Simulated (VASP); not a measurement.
Here is a VASP 6.6.1 calculation.

Contents of INCAR:

```
PREC = Accurate
ENCUT = 520
EDIFF = 1E-6
ISMEAR = 0
SIGMA = 0.05
LREAL = False
LASPH = True
NELM = 80
ALGO = Normal
ISIF = 2
LWAVE = False
LCHARG = False
GGA = PE
IVDW = 12
NBANDS = 35
```

File KPOINTS:

```
regular mesh
0
Gamma
  12 12 4
```

Contents of POSCAR:

```
MoS2
1.0
    3.1808000000      0.0000000000      0.0000000000
   -1.5904000000      2.7546536043      0.0000000000
    0.0000000000      0.0000000000     12.3135000000
Mo S
2 4
Direct
    0.6666666667      0.3333333333      0.2501439769
    0.3333333333      0.6666666667      0.7498560231
    0.3333333333      0.6666666667      0.3795985159
    0.6666666667      0.3333333333      0.8793132861
    0.3333333333      0.6666666667      0.1206867139
    0.6666666667      0.3333333333      0.6204014841
```

Potentials or basis: VASP PAW PBE potentials, release 64 (Mo_sv, S).

Launch:

```console
$ cat potpaw_PBE.64/Mo_sv/POTCAR potpaw_PBE.64/S/POTCAR > POTCAR
$ mpirun -np 1 vasp_std > vasp.out
```

Question: Estimate the largest force.

Answer: 0.676 eV/Å.

Question: What does it give for the band gap on the k mesh?

Answer: 0.86 eV (least direct gap 1.66 eV).

Question: What does it give for the pressure?

Answer: -5.6 GPa.

Forces on the atoms (eV/Å):
```
Mo   0.000  0.000 -0.001
Mo   0.000  0.000  0.001
S    0.000  0.000 -0.676
S    0.000  0.000 -0.674
S    0.000  0.000  0.674
S    0.000  0.000  0.676
```

Caveat: the cell stands under tension. A k mesh can miss the band edges.

The PBE+D3(BJ) single point behind this (6 atoms in its input) took 4.5 min of wall time on one MPI rank of virtual AMD Turin. The host was shared with other jobs, which can slow a run.
